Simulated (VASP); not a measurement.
Rb3Ag12Se8 (a cell with a defect), 23 atoms in the cell. The cell holds a defect, 23 atoms: a = 8.747 Å, b = 8.549 Å, c = 8.787 Å, α = 66.92°, β = 90.00°, γ = 104.82°. 

| Property | Result |
| --- | --- |
| Program | VASP 6.6.1 |
| Task | single point |
| Functional | LDA |
| Potentials or basis | VASP PAW LDA potentials, release 64 (Ag, Se, Rb_sv) |
| Cutoff | 520 eV |
| k mesh | 2 × 2 × 2 |
| Occupations | fermi-dirac, width 0.05 eV |
| Spin | no spin polarisation |
| Dipole correction | no |
| Further INCAR settings | LREAL = Auto; ALGO = Normal; EDIFF = 1e-07; NBANDS = 120 |

Potentials or basis: VASP PAW LDA potentials, release 64 (Ag, Se, Rb_sv).

The run is started by

```bash
$ cat potpaw_LDA.64/Ag/POTCAR potpaw_LDA.64/Se/POTCAR potpaw_LDA.64/Rb_sv/POTCAR > POTCAR
$ mpirun -np 1 vasp_std > vasp.out
```

Hardware: 1 thread of Intel Xeon 8481C, on a shared host.

Task: How long does it take, and how much memory?

Result: Run time: 22 min on 1 thread of Intel Xeon 8481C, on a shared host, peak memory 0.72 GiB. Counts: scf iterations 17, k points 8.
